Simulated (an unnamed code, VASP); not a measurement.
**Two plane-wave programs on TiAl3**

```xyz
4
Lattice="-1.9078 1.9078 4.2770 1.9078 -1.9078 4.2770 1.9078 1.9078 -4.2770" Properties=species:S:1:pos:R:3 pbc="T T T"
Ti    0.0000    0.0000    0.0000
Al    0.0000    0.0000    4.4270
Al    0.0000    1.9078    2.1385
Al    1.9078    0.0000    2.1385
```

Alike in both runs: task single point; functional PBEsol; k mesh 18 × 18 × 18; occupations gaussian, width 0.15 eV; no spin polarisation.

|  | VASP | unnamed code |
| --- | --- | --- |
| version | VASP 6.6.1 | unnamed code |
| potentials or method | VASP PAW PBE potentials, release 64 (Ti_sv, Al) | scalar-relativistic, plane waves, PAW |
| plane-wave cutoff (eV) | 520 | 420 |
| valence electrons in the cell | 21 | 21 |

```tsv
	VASP	unnamed code	unnamed code less VASP
gap on the k mesh at the Fermi level (eV)	none	none	-
pressure (GPa)	0.5	0.4	-0.10
rms of the force components (eV/Å)	0.234	0.233	-0.0013
```

VASP's potentials were made for PBE, not for PBEsol. Atom by atom the forces differ by 0.001 eV/Å (rms over components). A gap of «none» marks a metal or a gap that the smearing closes.

Run times:

- unnamed code: 24 s of wall time on 1 thread of an Intel Xeon 6975P-C (Granite Rapids), started by `dft run input.yaml --threads 1 --pin off --max-ram 2560MiB --backend cpu --events-out ev --progress --plain --runs-dir out`.

Each run was timed once on a shared host, so it is rough. A run may also have computed things that aren't shown. The unnamed code was a development build. These times show the scale of the cost.
